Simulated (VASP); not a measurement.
# ZrSi22O48 (a cell with a defect) in VASP: single point with PBEsol

Aim: the single point of ZrSi22O48 (a cell with a defect) with PBEsol.

Program: VASP 6.6.1. These are calculated values, not measurements. Logs are shortened: lines on timing, memory, paths and dates and some standing lists are left out, and cuts for length are marked.

### 1 The cell of the first run

The cell holds a defect, 71 atoms: a = 9.902 Å, b = 9.902 Å, c = 10.886 Å, α = 90.00°, β = 90.00°, γ = 120.00°.

### 2 Single point, PBEsol, collinear spin

Contents of INCAR:

```
SYSTEM = ZrSi22O48
ALGO = Normal
EDIFF = 1E-6
ENCUT = 520
GGA = PS
GGA_COMPAT = .FALSE.
ISIF = 2
ISMEAR = -1
ISPIN = 2
ISYM = -1
KPAR = 1
LASPH = .TRUE.
LCHARG = .FALSE.
LMAXMIX = 4
LORBIT = 11
LREAL = Auto
LWAVE = .FALSE.
MAGMOM = 0 0 0 0 0 0 0 0 0 0 0 0 0 0 0 0 0 0 0 0 0 0 0.444 0 0.444 0.444 0 0 0 0 0 0 0 0 0 0 0 0 0 0.444 0 0 0.444 0 0 0 0 0.444 0 0 0.444 0 0 0 0 0 0 0 0 0 0 0 0 0 0.444 0.444 0 0 0 0 0
NBANDS = 239
NELM = 200
PREC = Accurate
SIGMA = 0.05
```

Contents of KPOINTS:

```
explicit points
1
Reciprocal
  0.25000000   0.25000000   0.25000000 1
```

Contents of POSCAR:

```
ZrSi22O48
1.0
    9.9016390000      0.0000000000      0.0000000000
   -4.9508190000      8.5750710000      0.0000000000
    0.0000000000      0.0000000000     10.8858800000
Si Zr O
22 1 48
Direct
    0.2386920000      0.9837330000      0.1663430000
    0.2203570000      0.9921750000      0.6790660000
    0.2384810000      0.5143050000      0.1539010000
    0.2410220000      0.5270580000      0.6826050000
    0.7372400000      0.0069200000      0.1630640000
    0.7307670000      0.9971110000      0.6758550000
    0.7383890000      0.4948860000      0.1607360000
    0.7218810000      0.4819540000      0.6595320000
    0.0098410000      0.2594480000      0.3169810000
    0.0078210000      0.2384870000      0.8305610000
    0.9909940000      0.7322600000      0.3364900000
    0.9848070000      0.7144250000      0.8347810000
    0.5198400000      0.2205510000      0.3228340000
    0.4942230000      0.2279510000      0.8294910000
    0.4934050000      0.7491530000      0.3363390000
    0.4998320000      0.7484500000      0.8566250000
    0.2714140000      0.2615820000      0.0001900000
    0.2557900000      0.7723990000      0.5076660000
    0.7689980000      0.2689090000      0.9911240000
    0.7748360000      0.2594050000      0.4952070000
    0.7622120000      0.7579590000      0.0043720000
    0.7454930000      0.7512780000      0.5007720000
    0.2874480000      0.2889960000      0.5048420000
    0.2210250000      0.1182490000      0.0958520000
    0.1885330000      0.1276730000      0.6299890000
    0.2287560000      0.6437950000      0.0604570000
    0.1994380000      0.6522400000      0.6233510000
    0.7045510000      0.1329820000      0.0945450000
    0.7117410000      0.1299140000      0.6039900000
    0.6969340000      0.6233860000      0.1091910000
    0.6881320000      0.6101640000      0.5980810000
    0.3768350000      0.0581210000      0.2688670000
    0.3526090000      0.0595400000      0.7864910000
    0.3589620000      0.5973580000      0.2661940000
    0.3539410000      0.5934860000      0.8012870000
    0.8791160000      0.0958020000      0.2595920000
    0.8749460000      0.0754480000      0.7719530000
    0.8651810000      0.5706840000      0.2711090000
    0.8415500000      0.5570790000      0.7742070000
    0.4669320000      0.2899870000      0.4351080000
    0.4346800000      0.3030070000      0.9344570000
    0.4167550000      0.8010400000      0.4455340000
    0.4584250000      0.7999650000      0.9904810000
    0.9439280000      0.3004830000      0.4407850000
    0.9315580000      0.2968480000      0.9344290000
    0.9085000000      0.7891070000      0.4364700000
    0.9222990000      0.7758410000      0.9476500000
    0.1553510000      0.2407780000      0.3606930000
    0.1375550000      0.2089490000      0.8960820000
    0.1202210000      0.7035000000      0.4036930000
    0.1299260000      0.6859590000      0.8717270000
    0.6565020000      0.1930960000      0.3780710000
    0.6379130000      0.2123750000      0.8836060000
    0.6132520000      0.7005890000      0.3954440000
    0.6362660000      0.7081890000      0.8931150000
    0.0674830000      0.3982120000      0.2139190000
    0.0825330000      0.3691980000      0.7228400000
    0.0746660000      0.8685150000      0.2336110000
    0.0571370000      0.8477960000      0.7283590000
    0.5807510000      0.3462920000      0.2116740000
    0.5543800000      0.3429260000      0.7098750000
    0.5830040000      0.8887000000      0.2390680000
    0.5708180000      0.8846540000      0.7514480000
    0.2959520000      0.4144960000      0.0734360000
    0.3288500000      0.4859450000      0.5759620000
    0.2719080000      0.8852150000      0.0572620000
    0.2837120000      0.9370250000      0.5616660000
    0.8048110000      0.4340300000      0.0504040000
    0.7921930000      0.4175220000      0.5548280000
    0.7925270000      0.9199630000      0.0651240000
    0.7704290000      0.9039250000      0.5732770000
```

Potentials or basis: VASP PAW PBE potentials, release 64 (Si, Zr_sv, O).

On the command line:

```console
> cat potpaw_PBE.64/Si/POTCAR potpaw_PBE.64/Zr_sv/POTCAR potpaw_PBE.64/O/POTCAR > POTCAR
> mpirun -np 4 vasp_std > vasp.out
```

OUTCAR:

```text
SYSTEM = ZrSi22O48
   EDIFF = 1E-6
   ENCUT = 520
   GGA = PS
   ISIF = 2
   ISMEAR = -1
   ISPIN = 2
   ISYM = -1
   LASPH = .TRUE.
   LORBIT = 11
   LREAL = Auto
   NELM = 200
   PREC = Accurate

 ion  position               nearest neighbor table
   1  0.239  0.984  0.166-  58 1.62  24 1.62  32 1.63  66 1.67  11 3.09  13 3.10
   2  0.220  0.992  0.679-  25 1.61  59 1.62  33 1.63  67 1.63  18 3.02  14 3.03  12 3.08  23 3.27

   3  0.238  0.514  0.154-  34 1.62  64 1.62  56 1.63  26 1.68   9 2.99  15 3.14
   4  0.241  0.527  0.683-  35 1.62  65 1.62  27 1.62  57 1.63  18 3.03  16 3.06  10 3.08  23 3.26
[... 68 lines left out ...]
  58  0.075  0.869  0.234-   1 1.62  11 1.63
  59  0.057  0.848  0.728-   2 1.62  12 1.63
  60  0.581  0.346  0.212-   7 1.62  13 1.62
  61  0.554  0.343  0.710-   8 1.63  14 1.63
  62  0.583  0.889  0.239-  15 1.61   5 1.61
  63  0.571  0.885  0.751-   6 1.63  16 1.64
  64  0.296  0.414  0.073-  17 1.62   3 1.62
  65  0.329  0.486  0.576-   4 1.62  23 1.94
  66  0.272  0.885  0.057-   1 1.67
  67  0.284  0.937  0.562-  18 1.62   2 1.63
  68  0.805  0.434  0.050-   7 1.62  19 1.62
  69  0.792  0.418  0.555-  20 1.62   8 1.62
  70  0.793  0.920  0.065-  21 1.62   5 1.63
  71  0.770  0.904  0.573-  22 1.61   6 1.62

IMPORTANT INFORMATION: All symmetrisations will be switched off!
NOSYMM: (Re-)initialisation of all symmetry stuff for point group C_1.

----------------------------------------------------------------------------------------

                                     Primitive cell

  volume of cell :     924.2902

  direct lattice vectors                    reciprocal lattice vectors
     9.901639000  0.000000000  0.000000000     0.100993381  0.058308549  0.000000000
    -4.950819000  8.575071000  0.000000000     0.000000000  0.116617110  0.000000000
     0.000000000  0.000000000 10.885880000     0.000000000  0.000000000  0.091862119

  length of vectors
     9.901639000  9.901638825 10.885880000     0.116617108  0.116617110  0.091862119

  position of ions in fractional coordinates (direct lattice)
     0.238692000  0.983733000  0.166343000
     0.220357000  0.992175000  0.679066000
     0.238481000  0.514305000  0.153901000
     0.241022000  0.527058000  0.682605000
     0.737240000  0.006920000  0.163064000
     0.730767000  0.997111000  0.675855000
[... 63 lines left out ...]
     0.792527000  0.919963000  0.065124000
     0.770429000  0.903925000  0.573277000

  ion indices of the primitive-cell ions
   primitive index   ion index
                 1           1
                 2           2
                 3           3
                 4           4
                 5           5
                 6           6
[... 63 lines left out ...]
                70          70
                71          71

----------------------------------------------------------------------------------------

 KPOINTS: explicit points

Read explicit list of k-points.

 Found      1 k-points:

 Following reciprocal coordinates:
            Coordinates               Weight
  0.250000  0.250000  0.250000      1.000000
   k-points           NKPTS =      1   k-points in BZ     NKDIM =      1   number of bands    NBANDS=    240
   number of dos      NEDOS =    301   number of ions     NIONS =     71
   total plane-waves  NPLWV = 537600
   dimension x,y,z NGX =    80 NGY =   80 NGZ =   84
   dimension x,y,z NGXF=   160 NGYF=  160 NGZF=  168
   ions per type =              22   1  48
   NGX,Y,Z   is equivalent  to a cutoff of  13.43, 13.43, 12.83 a.u.
   NGXF,Y,Z  is equivalent  to a cutoff of  26.86, 26.86, 25.66 a.u.
 SYSTEM =  ZrSi22O48
   PREC   = accura    normal or accurate (medium, high low for compatibility)
   ISTART =      0    job   : 0-new  1-cont  2-samecut
   ICHARG =      2    charge: 1-file 2-atom 10-const
   ISPIN  =      2    spin polarized calculation?
   LNONCOLLINEAR =      F non collinear calculations
   LSORBIT =      F    spin-orbit coupling
   LASPH  =      T    aspherical Exc in radial PAW
   ENCUT  =  520.0 eV  38.22 Ry    6.18 a.u.  18.41 18.41 20.24*2*pi/ulx,y,z
   NELM   =    200;   NELMIN=  2; NELMDL= -5     # of ELM steps
   EDIFF  = 0.1E-05   stopping-criterion for ELM
   LREAL  =      T    real-space projection
   EDIFFG = 0.1E-04   stopping-criterion for IOM
   NSW    =      0    number of steps for IOM
   IBRION =     -1    ionic relax: 0-MD 1-quasi-New 2-CG
   NFREE  =      0    steps in history (QN), initial steepest desc. (CG)
   ISIF   =      2    stress and relaxation
   ISYM   =     -1    0-nonsym 1-usesym 2-fastsym
   POTIM  = 0.5000    time-step for ionic-motion
   TEBEG  =    0.0;   TEEND  =   0.0 temperature during run
   PSTRESS=    0.0 pullay stress
   NELECT =     388.0000    total number of electrons
   NUPDOWN=      -1.0000    fix difference up-down
   EMIN   =  10.00;   EMAX   =-10.00  energy-range for DOS
   EFERMI =   0.00;   METHOD = LEGACY
   ISMEAR =    -1;   SIGMA  =   0.05  broadening in eV -4-tet -1-fermi 0-gaus
   EFERMI_NEDOS =   21; number of points for ismear=-14 and -15
   IALGO  =     38    algorithm
   IMIX   =      4    mixing-type and parameters
     AMIX     =   0.40;   BMIX     =  1.00
     AMIX_MAG =   1.60;   BMIX_MAG =  1.00
  volume/ion in A,a.u.               =      13.02        87.85
  Fermi-wavevector in a.u.,A,eV,Ry     =   1.225790  2.316407 20.443574  1.502560
  Thomas-Fermi vector in A             =   2.360815
   LORBIT       =     11    0 simple, 1 ext, 2 COOP (PROOUT), +10 PAW based schemes
   GGA     = PS    functional components
   LHFCALC =     F    Hartree Fock is set to
   AEXX    =    0.0000 exact exchange contribution
   IVDW    =     0    specifies the selected vdW correction
   LEPSILON=     F    determine dielectric tensor
   LRPA    =     F    only Hartree local field effects (RPA)
 spin polarized calculation
  energy-cutoff  :      520.00
  volume of cell :      924.29
 maximum number of plane-waves:     24895
 NGX is ok and might be reduce to    80
   NGX = 37   NGY = 37   NGZ = 41

 number of electron     387.9999989 magnetization       0.0595947

 number of electron     387.9999989 magnetization      -2.8700701

 Free energy of the ion-electron system (eV)
  ---------------------------------------------------
  ext. energy  EPLUGINS =         0.00000000
  ---------------------------------------------------
  free energy    TOTEN  =      -573.69607091 eV

  energy without entropy =     -573.62379402  energy(sigma->0) =     -573.65993247

 E-fermi :   1.5357     XC(G=0):  -9.3322

 val. band max:        1.5255889971   @ k =   0.2500   0.2500   0.2500
 cond. band min:       1.5485957391   @ k =   0.2500   0.2500   0.2500
 fundamental gap:      0.0230067421
 Fermi energy:         1.5357478458

 spin component 1

 k-point     1 :       0.2500    0.2500    0.2500
  band No.  band energies     occupation
      1     -45.7000      1.00000
      2     -24.2451      1.00000
      3     -24.1616      1.00000
      4     -24.1516      1.00000
      5     -18.3473      1.00000
      6     -18.2159      1.00000
[... 198 lines left out ...]
    205       8.2785      0.00000
    206       8.6512      0.00000
 Fermi energy:         1.5357478458

 spin component 2

 k-point     1 :       0.2500    0.2500    0.2500
  band No.  band energies     occupation
      1     -45.6998      1.00000
      2     -24.2452      1.00000
      3     -24.1611      1.00000
      4     -24.1516      1.00000
      5     -18.3591      1.00000
      6     -18.2230      1.00000
[... 198 lines left out ...]
    205       8.2711      0.00000
    206       8.6170      0.00000
 [bands above 206 left out]

------------------------ aborting loop because EDIFF is reached ----------------------------------------

  FORCE on cell =-STRESS in cart. coord.  units (eV):
  Direction    XX          YY          ZZ          XY          YZ          ZX
  --------------------------------------------------------------------------------------
  -------------------------------------------------------------------------------------
  Total        7.5420980      4.0497766      3.7904571     -1.8405472      0.0598266      1.8296624
  in kB       13.0735761      7.0199383      6.5704303     -3.1904298      0.1037042      3.1715618
  external PRESSURE =       8.8879816 kB  Pullay stress =       0.0000000 kB

 VOLUME and BASIS-vectors are now :
 -----------------------------------------------------------------------------
  energy-cutoff  :      520.00
  volume of cell :      924.29
      direct lattice vectors                 reciprocal lattice vectors
     9.901639000  0.000000000  0.000000000     0.100993381  0.058308549  0.000000000
    -4.950819000  8.575071000  0.000000000     0.000000000  0.116617110  0.000000000
     0.000000000  0.000000000 10.885880000     0.000000000  0.000000000  0.091862119

 POSITION                                       TOTAL-FORCE (eV/Angst)
 -----------------------------------------------------------------------------------
     -2.50684      8.43558      1.81079        -0.063367      0.008275      0.020591
     -2.73018      8.50797      7.39223         0.007914     -0.048103      0.009687
     -0.18488      4.41020      1.67535         0.032478      0.053425      0.049851
     -0.22286      4.51956      7.43076        -0.110908      0.068714      0.048621
      7.26562      0.05934      1.77510        -0.002549     -0.014211     -0.006260
      2.29927      8.55030      7.35728        -0.003791      0.018144     -0.009706
[... 63 lines left out ...]
      3.29275      7.88875      0.70893        -0.013436      0.015844     -0.003719
      3.15334      7.75122      6.24062         0.001068      0.011753      0.002028
 -----------------------------------------------------------------------------------
    total drift:                                0.013274     -0.001941     -0.024599

  FREE ENERGIE OF THE ION-ELECTRON SYSTEM (eV)
  ---------------------------------------------------
  free  energy   TOTEN  =      -573.6960709113 eV

  energy  without entropy=     -573.6237940234  energy(sigma->0) =     -573.65993247

 total charge

# of ion       s       p       d       tot
------------------------------------------
    1        0.653   0.988   0.000   1.642
    2        0.654   1.002   0.000   1.656
    3        0.653   0.983   0.000   1.635
    4        0.653   1.006   0.000   1.659
    5        0.643   0.996   0.000   1.639
    6        0.643   0.992   0.000   1.635
[... 63 lines left out ...]
   70        1.543   3.678   0.000   5.221
   71        1.542   3.693   0.000   5.235
--------------------------------------------------
tot         90.978 202.303   1.665 294.946

 magnetization (x)

# of ion       s       p       d       tot
------------------------------------------
    1        0.004   0.004   0.000   0.008
    2       -0.000  -0.000   0.000  -0.000
    3        0.001  -0.001   0.000   0.000
    4        0.000   0.000   0.000   0.000
    5        0.000   0.000   0.000   0.000
    6        0.000  -0.000   0.000   0.000
[... 63 lines left out ...]
   70        0.000  -0.003   0.000  -0.003
   71       -0.000  -0.001   0.000  -0.001
--------------------------------------------------
tot         -0.050  -2.318   0.000  -2.368
```

Wall time 12 min (4 MPI ranks of Intel Xeon Platinum 8488C (Sapphire Rapids), shared host); peak memory 0.59 GiB.

Results:

* Free energy: -573.6961 eV
* Pressure: 0.9 GPa
* Largest force: 0.500 eV/Å
* Net moment: -2.87 μB per cell
* Site moments: Si +0.01, -0.00, +0.00 (each value once); Zr +0.00; O -0.05, +0.00, -0.72, -0.00, -0.02, -0.01, -0.71, +0.03, -0.06, -0.03, +0.05, -0.77 (each value once) μB
* Valence electrons inside the program's atomic spheres: Si 1.64, 1.66, 1.65 (each value once); Zr 9.94; O 5.21, 5.15, 4.83, 5.22, 5.24, 5.23, 5.16, 4.86, 4.88, 5.20 (each value once)

Forces on the atoms (eV/Å):
```
Si  -0.063  0.008  0.021
Si   0.008 -0.048  0.010
Si   0.032  0.053  0.050
Si  -0.111  0.069  0.049
Si  -0.003 -0.014 -0.006
Si  -0.004  0.018 -0.010
Si   0.007  0.015 -0.003
Si  -0.008 -0.020 -0.016
Si  -0.023  0.011  0.001
Si   0.033 -0.011 -0.019
Si   0.014 -0.007 -0.002
Si   0.476 -0.141  0.061
Si   0.022 -0.027 -0.023
Si   0.013 -0.002  0.006
Si  -0.031 -0.044  0.014
Si  -0.016 -0.047 -0.079
Si  -0.009  0.015  0.026
Si   0.027 -0.042  0.050
Si  -0.005  0.027 -0.003
Si   0.016  0.016  0.023
Si   0.079  0.040  0.008
Si   0.011  0.011 -0.014
Zr  -0.012  0.042  0.016
O    0.003  0.006  0.023
O   -0.070  0.035  0.010
O    0.076  0.004  0.050
O    0.006  0.015 -0.086
O   -0.018  0.000  0.008
O   -0.022  0.010  0.005
O   -0.031  0.003  0.015
O   -0.007  0.000  0.011
O    0.008 -0.026  0.006
O    0.002 -0.026  0.014
O    0.038 -0.007  0.046
O    0.026 -0.029  0.019
O    0.009 -0.020 -0.006
O    0.000 -0.018  0.017
O   -0.012 -0.028 -0.005
O   -0.030 -0.034  0.040
O    0.023  0.027  0.035
O    0.032  0.017 -0.007
O    0.035  0.026 -0.006
O   -0.018  0.076  0.184
O    0.023  0.011  0.012
O    0.013  0.021  0.006
O   -0.010  0.011  0.026
O   -0.119  0.043  0.028
O    0.059 -0.019 -0.024
O    0.000 -0.016 -0.011
O   -0.008 -0.010 -0.034
O   -0.426 -0.008 -0.151
O    0.014 -0.022 -0.028
O    0.017 -0.011 -0.009
O    0.021 -0.010 -0.014
O   -0.040 -0.014 -0.016
O   -0.039 -0.024  0.003
O   -0.013 -0.026 -0.006
O   -0.024 -0.012  0.003
O   -0.066  0.141 -0.038
O   -0.017 -0.009 -0.016
O   -0.024 -0.008 -0.024
O   -0.011  0.003 -0.007
O   -0.022 -0.005  0.014
O    0.016 -0.019 -0.034
O    0.056  0.003 -0.053
O    0.114 -0.061 -0.133
O   -0.002  0.039 -0.014
O   -0.002  0.009 -0.010
O   -0.002  0.014  0.000
O   -0.013  0.016 -0.004
O    0.001  0.012  0.002
```

Caveat: the PAW data sets were made with another functional, which shifts forces and pressure a little.
